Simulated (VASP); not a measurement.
Crystal: Nb.

```
Nb
1.0
     2.87877    0.00000    0.00000
    -1.43939    2.49309    0.00000
     0.00000    0.00000    2.70321
Nb
1
Direct
  0.00000 0.00000 0.00000
```

This isn't the form of Nb at room conditions, which is bcc.

- Program: VASP 6.6.1
- Task: relaxation of cell and atoms
- Functional: r2SCAN
- Potentials or basis: VASP PAW PBE potentials, release 64 (Nb_sv)
- Cutoff: 550 eV
- k mesh: 24 × 24 × 20
- Occupations: gaussian, width 0.1 eV
- Spin: no spin polarisation

At the start: pressure -1.3 GPa; volume 19.40 Å³/atom.

**Question.** Where does the relaxation end?

**Answer.** Over 6 steps the energy falls by 2.3 meV/atom and the volume is 19.23 Å³/atom (-0.9 %); space group P6/mmm (No. 191, to 0.1 Å) before and after.

Step by step:
```tsv
step	energy change (eV)	largest force (eV/Å)	pressure (GPa)	volume (Å³)
1	0.0000	0.0000	-1.30	19.40
2	0.0008	0.0000	2.15	18.96
3	-0.0023	0.0000	0.24	19.20
4	-0.0023	0.0000	0.27	19.19
5	-0.0023	0.0000	-0.24	19.26
6	-0.0023	0.0000	0.02	19.23
```

Final structure:
```yaml
crystal:
  lattice:
    - [2.85925, 0.00000, 0.00000]
    - [-1.42962, 2.47618, 0.00000]
    - [0.00000, 0.00000, 2.71548]
  atoms:
    - { symbol: Nb, position: [0.00000, 0.00000, 0.00000] }
```

Caveat: the PAW data sets were made with another functional, which shifts forces and pressure a little.

Time and hardware: the r2SCAN cell relaxation behind this took 86 min of wall time on one MPI rank of virtual AMD Turin. Command: `mpirun -np 1 vasp_std > vasp.out`. The host was shared with other jobs.
